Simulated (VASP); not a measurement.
# Mo (Im-3m) in VASP: relaxation of cell and atoms with LDA

Aim: the relaxation of cell and atoms of Mo with LDA.

Program: VASP 6.6.1. These are calculated values, not measurements. Logs are shortened: lines on timing, memory, paths and dates and some standing lists are left out, and cuts for length are marked.

### 1 The cell of the first run

The structure is cubic, space group Im-3m (No. 229). Conventional cell: a = 3.130 Å, b = 3.130 Å, c = 3.130 Å, α = 90.00°, β = 90.00°, γ = 90.00°. Mo (site symmetry m-3m) has 14 Mo at 2.71 to 3.13 Å within 3.6 Å.

### 2 Relaxation of cell and atoms, LDA

INCAR reads:

```
SYSTEM = Mo
PREC = Accurate
ENCUT = 500
EDIFF = 1E-7
ISMEAR = 0
SIGMA = 0.1
LREAL = .False.
LASPH = .True.
NELM = 120
ALGO = Normal
ISIF = 3
LWAVE = .False.
LCHARG = .False.
GGA = CA
IBRION = 2
NSW = 100
EDIFFG = -0.002
GGA_COMPAT = .False.
NELMIN = 4
```

KPOINTS reads:

```
Automatic mesh
0
Gamma
  18 18 18
  0 0 0
```

POSCAR reads:

```
Mo
1.0
   -1.5650000000      1.5650000000      1.5650000000
    1.5650000000     -1.5650000000      1.5650000000
    1.5650000000      1.5650000000     -1.5650000000
Mo
1
Direct
    0.0000000000      0.0000000000      0.0000000000
```

Potentials or basis: VASP PAW LDA potentials, release 64 (Mo_sv).

Started as:

```
> cat potpaw_LDA.64/Mo_sv/POTCAR > POTCAR
> mpirun -np 1 vasp_std > vasp.out
```

OUTCAR:

```text
SYSTEM = Mo
   PREC = Accurate
   ENCUT = 500
   EDIFF = 1E-7
   ISMEAR = 0
   LREAL = .False.
   LASPH = .True.
   NELM = 120
   ISIF = 3
   GGA = CA
   IBRION = 2
   NSW = 100
   EDIFFG = -0.002
   NELMIN = 4

 ion  position               nearest neighbor table
   1  0.000  0.000  0.000-

  LATTYP: Found a body centered cubic cell.
 ALAT       =     3.1300000000

  Lattice vectors:

 A1 = (  -1.5650000000,   1.5650000000,   1.5650000000)
 A2 = (   1.5650000000,  -1.5650000000,   1.5650000000)
 A3 = (   1.5650000000,   1.5650000000,  -1.5650000000)

Analysis of symmetry for initial positions (statically):
=====================================================================
 Subroutine PRICEL returns:
 Original cell was already a primitive cell.

 Routine SETGRP: Setting up the symmetry group for a
 body centered cubic supercell.

 Subroutine GETGRP returns: Found 48 space group operations
 (whereof 48 operations were pure point group operations)
 out of a pool of 48 trial point group operations.

The static configuration has the point symmetry O_h .

Analysis of symmetry for dynamics (positions and initial velocities):
=====================================================================
 Subroutine PRICEL returns:
 Original cell was already a primitive cell.

 Routine SETGRP: Setting up the symmetry group for a
 body centered cubic supercell.

 Subroutine GETGRP returns: Found 48 space group operations
 (whereof 48 operations were pure point group operations)
 out of a pool of 48 trial point group operations.

The dynamic configuration has the point symmetry O_h .

 Subroutine INISYM returns: Found 48 space group operations
 (whereof 48 operations are pure point group operations),
 and found     1 'primitive' translations

----------------------------------------------------------------------------------------

                                     Primitive cell

  volume of cell :      15.3321

  direct lattice vectors                    reciprocal lattice vectors
    -1.565000000  1.565000000  1.565000000     0.000000000  0.319488818  0.319488818
     1.565000000 -1.565000000  1.565000000     0.319488818  0.000000000  0.319488818
     1.565000000  1.565000000 -1.565000000     0.319488818  0.319488818  0.000000000

  length of vectors
     2.710659514  2.710659514  2.710659514     0.451825419  0.451825419  0.451825419

  position of ions in fractional coordinates (direct lattice)
     0.000000000  0.000000000  0.000000000

  ion indices of the primitive-cell ions
   primitive index   ion index
                 1           1

----------------------------------------------------------------------------------------

 KPOINTS: Automatic mesh

Automatic generation of k-mesh.
 Grid dimensions read from file:
 generate k-points for:   18   18   18

 Generating k-lattice:

  Cartesian coordinates                     Fractional coordinates (reciprocal lattice)
     0.000000000  0.017749379  0.017749379     0.055555556  0.000000000  0.000000000
     0.017749379  0.000000000  0.017749379     0.000000000  0.055555556  0.000000000
     0.017749379  0.017749379  0.000000000     0.000000000  0.000000000  0.055555556

  Length of vectors
     0.025101412  0.025101412  0.025101412

  Shift w.r.t. Gamma in fractional coordinates (k-lattice)
     0.000000000  0.000000000  0.000000000

 Subroutine IBZKPT returns following result:
 ===========================================

 Found    195 irreducible k-points:

 Following reciprocal coordinates:
            Coordinates               Weight
  0.000000  0.000000  0.000000      1.000000
  0.055556  0.000000  0.000000     12.000000
  0.111111  0.000000  0.000000     12.000000
  0.166667  0.000000  0.000000     12.000000
  0.222222  0.000000  0.000000     12.000000
  0.277778  0.000000  0.000000     12.000000
[... 16 lines left out ...]
  0.333333  0.111111 -0.000000     48.000000
  0.388889  0.111111  0.000000     48.000000
 [... further k-points ...]
   k-points           NKPTS =    195   k-points in BZ     NKDIM =    195   number of bands    NBANDS=     11
   number of dos      NEDOS =    301   number of ions     NIONS =      1
   total plane-waves  NPLWV =   8000
   dimension x,y,z NGX =    20 NGY =   20 NGZ =   20
   dimension x,y,z NGXF=    40 NGYF=   40 NGZF=   40
   ions per type =               1
   NGX,Y,Z   is equivalent  to a cutoff of  12.27, 12.27, 12.27 a.u.
   NGXF,Y,Z  is equivalent  to a cutoff of  24.53, 24.53, 24.53 a.u.
 SYSTEM =  Mo
   PREC   = accura    normal or accurate (medium, high low for compatibility)
   ISTART =      0    job   : 0-new  1-cont  2-samecut
   ICHARG =      2    charge: 1-file 2-atom 10-const
   ISPIN  =      1    spin polarized calculation?
   LNONCOLLINEAR =      F non collinear calculations
   LSORBIT =      F    spin-orbit coupling
   LASPH  =      T    aspherical Exc in radial PAW
   ENCUT  =  500.0 eV  36.75 Ry    6.06 a.u.   4.94  4.94  4.94*2*pi/ulx,y,z
   NELM   =    120;   NELMIN=  4; NELMDL= -5     # of ELM steps
   EDIFF  = 0.1E-06   stopping-criterion for ELM
   LREAL  =      F    real-space projection
   EDIFFG = -.2E-02   stopping-criterion for IOM
   NSW    =    100    number of steps for IOM
   IBRION =      2    ionic relax: 0-MD 1-quasi-New 2-CG
   NFREE  =      1    steps in history (QN), initial steepest desc. (CG)
   ISIF   =      3    stress and relaxation
   ISYM   =      2    0-nonsym 1-usesym 2-fastsym
   POTIM  = 0.5000    time-step for ionic-motion
   TEBEG  =    0.0;   TEEND  =   0.0 temperature during run
   PSTRESS=    0.0 pullay stress
   NELECT =      14.0000    total number of electrons
   NUPDOWN=      -1.0000    fix difference up-down
   EMIN   =  10.00;   EMAX   =-10.00  energy-range for DOS
   EFERMI =   0.00;   METHOD = LEGACY
   ISMEAR =     0;   SIGMA  =   0.10  broadening in eV -4-tet -1-fermi 0-gaus
   EFERMI_NEDOS =   21; number of points for ismear=-14 and -15
   IALGO  =     38    algorithm
   IMIX   =      4    mixing-type and parameters
     AMIX     =   0.40;   BMIX     =  1.00
     AMIX_MAG =   1.60;   BMIX_MAG =  1.00
  volume/ion in A,a.u.               =      15.33       103.47
  Fermi-wavevector in a.u.,A,eV,Ry     =   1.588241  3.001341 34.320841  2.522511
  Thomas-Fermi vector in A             =   2.687275
   LORBIT       =      0    0 simple, 1 ext, 2 COOP (PROOUT), +10 PAW based schemes
   GGA     = CA    functional components
   LHFCALC =     F    Hartree Fock is set to
   AEXX    =    0.0000 exact exchange contribution
   IVDW    =     0    specifies the selected vdW correction
   LEPSILON=     F    determine dielectric tensor
   LRPA    =     F    only Hartree local field effects (RPA)
 conjugate gradient relaxation of ions
 non-spin polarized calculation
 Gauss-broadening in eV      SIGMA  =   0.10
  energy-cutoff  :      500.00
  volume of cell :       15.33
 maximum number of plane-waves:       402
   NGX =  9   NGY =  9   NGZ =  9

--------------------------------------- Ionic step        1  -------------------------------------------

 number of electron      13.9999998 magnetization

 Free energy of the ion-electron system (eV)
  ---------------------------------------------------
  ext. energy  EPLUGINS =         0.00000000
  ---------------------------------------------------
  free energy    TOTEN  =       -12.12800438 eV

  energy without entropy =      -12.12575320  energy(sigma->0) =      -12.12687879

------------------------ aborting loop because EDIFF is reached ----------------------------------------

  FORCE on cell =-STRESS in cart. coord.  units (eV):
  Direction    XX          YY          ZZ          XY          YZ          ZX
  --------------------------------------------------------------------------------------
  -------------------------------------------------------------------------------------
  Total       -0.3761744     -0.3761744     -0.3761744     -0.0000000     -0.0000000      0.0000000
  in kB      -39.3094376    -39.3094376    -39.3094376     -0.0000000     -0.0000000      0.0000000
  external PRESSURE =     -39.3094376 kB  Pullay stress =       0.0000000 kB

 VOLUME and BASIS-vectors are now :
 -----------------------------------------------------------------------------
  energy-cutoff  :      500.00
  volume of cell :       15.33
      direct lattice vectors                 reciprocal lattice vectors
    -1.565000000  1.565000000  1.565000000     0.000000000  0.319488818  0.319488818
     1.565000000 -1.565000000  1.565000000     0.319488818  0.000000000  0.319488818
     1.565000000  1.565000000 -1.565000000     0.319488818  0.319488818  0.000000000
[... 71 lines left out ...]
 POSITION                                       TOTAL-FORCE (eV/Angst)
 -----------------------------------------------------------------------------------
     -0.00000      0.00000      0.00000         0.000000     -0.000000     -0.000000
 -----------------------------------------------------------------------------------
    total drift:                                0.000000     -0.000000      0.000000

  FREE ENERGIE OF THE ION-ELECTRON SYSTEM (eV)
  ---------------------------------------------------
  free  energy   TOTEN  =       -12.1306006883 eV

  energy  without entropy=      -12.1284533595  energy(sigma->0) =      -12.12952702

--------------------------------------- Ionic step        4  -------------------------------------------

 number of electron      13.9999996 magnetization

 Free energy of the ion-electron system (eV)
  ---------------------------------------------------
  ext. energy  EPLUGINS =         0.00000000
  ---------------------------------------------------
  free energy    TOTEN  =       -12.13060139 eV

  energy without entropy =      -12.12845602  energy(sigma->0) =      -12.12952871

 E-fermi :  13.0417     XC(G=0): -13.7898

 val. band max:       13.0293518306   @ k =  -0.3889   0.4444   0.2778
 cond. band min:      13.0887898874   @ k =  -0.3333   0.3889   0.2778
 fundamental gap:      0.0594380568
 Fermi energy:        13.0417194993

 k-point     1 :       0.0000    0.0000    0.0000
  band No.  band energies     occupation
      1     -47.9357      2.00000
      2     -21.2942      2.00000
      3     -21.2942      2.00000
      4     -21.2942      2.00000
      5       5.6779      2.00000
      6      11.5686      2.00000
      7      11.5686      2.00000
      8      11.5686      2.00000
      9      14.6952      0.00000
     10      14.6952      0.00000
     11      27.8821      0.00000

 k-point     2 :       0.0556    0.0000    0.0000
  band No.  band energies     occupation
      1     -47.9266      2.00000
      2     -21.3455      2.00000
      3     -21.3099      2.00000
      4     -21.2946      2.00000
      5       5.8209      2.00000
      6      11.4867      2.00000
      7      11.5558      2.00000
      8      11.7034      2.00000
      9      14.5713      0.00000
     10      14.6969      0.00000
     11      27.9932      0.00000
[... 295 lines left out ...]
 k-point    24 :       0.3889    0.1111    0.0000
  band No.  band energies     occupation
      1     -47.6257      2.00000
      2     -22.7741      2.00000
      3     -21.8392      2.00000
      4     -21.3775      2.00000
      5       7.9065      2.00000
      6       9.6058      2.00000
      7      13.0911      0.48496
      8      14.6217      0.00000
      9      15.8304      0.00000
     10      18.6911      0.00000
     11      25.1493      0.00000

 [... further k-points ...]

------------------------ aborting loop because EDIFF is reached ----------------------------------------

  FORCE on cell =-STRESS in cart. coord.  units (eV):
  Direction    XX          YY          ZZ          XY          YZ          ZX
  --------------------------------------------------------------------------------------
  -------------------------------------------------------------------------------------
  Total        0.0011427      0.0011427      0.0011427     -0.0000000      0.0000000     -0.0000000
  in kB        0.1210695      0.1210695      0.1210695     -0.0000000      0.0000000     -0.0000000
  external PRESSURE =       0.1210695 kB  Pullay stress =       0.0000000 kB

 VOLUME and BASIS-vectors are now :
 -----------------------------------------------------------------------------
  energy-cutoff  :      500.00
  volume of cell :       15.12
      direct lattice vectors                 reciprocal lattice vectors
    -1.557817357  1.557817357  1.557817357     0.000000000  0.320961888  0.320961888
     1.557817357 -1.557817357  1.557817357     0.320961888  0.000000000  0.320961888
     1.557817357  1.557817357 -1.557817357     0.320961888  0.320961888  0.000000000

 POSITION                                       TOTAL-FORCE (eV/Angst)
 -----------------------------------------------------------------------------------
     -0.00000      0.00000      0.00000        -0.000000     -0.000000      0.000000
 -----------------------------------------------------------------------------------
    total drift:                                0.000000      0.000000      0.000000

  FREE ENERGIE OF THE ION-ELECTRON SYSTEM (eV)
  ---------------------------------------------------
  free  energy   TOTEN  =       -12.1306013883 eV

  energy  without entropy=      -12.1284560225  energy(sigma->0) =      -12.12952871

 reached required accuracy - stopping structural energy minimisation
```

Run time: 43 s. Hardware: 1 thread of Intel Xeon 8481C, shared host; peak memory 0.15 GiB.

Results:

- Free energy: -12.1306 eV
- Relaxed volume: 15.12 Å³/atom
- Relaxed cell: a = 2.698 Å, b = 2.698 Å, c = 2.698 Å, α = 109.47°, β = 109.47°, γ = 109.47°
- Space group after relaxing (to 0.1 Å): Im-3m (No. 229)
- Energy gained by relaxing: 2.6 meV/atom
- Ionic steps: 4
- Pressure after relaxing: 0.0 GPa
- Band gap on the k mesh: zero (bands 7 and 8 overlap by 5.64 eV)

The path:
```tsv
step	energy change (eV)	largest force (eV/Å)	pressure (GPa)	volume (Å³)
1	0.0000	0.0000	-3.93	15.33
2	0.0217	0.0000	13.23	14.51
3	-0.0026	0.0000	-0.07	15.13
4	-0.0026	0.0000	0.01	15.12
```

Final structure:
```xyz
1
Lattice="-1.5578 1.5578 1.5578 1.5578 -1.5578 1.5578 1.5578 1.5578 -1.5578" Properties=species:S:1:pos:R:3 pbc="T T T"
Mo    0.0000    0.0000    0.0000
```

Levels at points of the mesh, in eV from the Fermi level:
```csv
k point,band 4,band 5,band 6,band 7,band 8,band 9,band 10,band 11
"(0.00, 0.00, 0.00)",-34.34,-7.36,-1.47,-1.47,-1.47,1.65,1.65,14.84
"(0.50, 0.00, 0.00)",-34.35,-5.57,-3.61,1.71,1.78,2.36,4.98,12.00
"(0.50, 0.50, 0.50)",-35.42,-5.76,-5.76,4.17,4.17,4.17,9.28,9.28
```

The gap in the log of VASP goes by the Fermi energy; the results here count the filled bands.